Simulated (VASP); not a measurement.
HfSiO4, 6 atoms in the cell. The structure is tetragonal, space group P4/mmm (No. 123). The conventional cell has a = 3.437 Å, b = 3.437 Å, c = 4.918 Å, α = 90.00°, β = 90.00°, γ = 90.00°. Within 2.9 Å of Hf (site symmetry 4/mmm) lie 8 O at 2.16 Å. Within 2.7 Å of Si (site symmetry 4/mmm) lie 8 O at 2.06 Å. Within 2.7 Å of O (site symmetry 2mm) lie 2 Si at 2.06 Å and 2 Hf at 2.16 Å and 6 O at 2.28 to 2.63 Å. 

```yaml
Program: VASP 6.6.1
Task: single point
Functional: PBE
Potentials_or_basis: VASP PAW PBE potentials, release 64 (Hf_pv, Si, O)
Cutoff: 600 eV
k_mesh: 12 × 12 × 8
Occupations: gaussian, width 0.1 eV
Spin: no spin polarisation
Dipole_correction: no
Further_INCAR_settings: ALGO = Normal; EDIFF = 1e-06; NBANDS = 28
```

Potentials or basis: VASP PAW PBE potentials, release 64 (Hf_pv, Si, O).

Launch:

```bash
$ cat potpaw_PBE.64/Hf_pv/POTCAR potpaw_PBE.64/Si/POTCAR potpaw_PBE.64/O/POTCAR > POTCAR
$ mpirun -np 1 vasp_std > vasp.out
```

Hardware: 1 thread of Oxide Virtual Turin-like Processor, on a shared host.

How long does it take, and how much memory?

Run time: 4.3 min on 1 thread of Oxide Virtual Turin-like Processor, on a shared host, peak memory 0.32 GiB. Counts: scf iterations 14, k points 140.
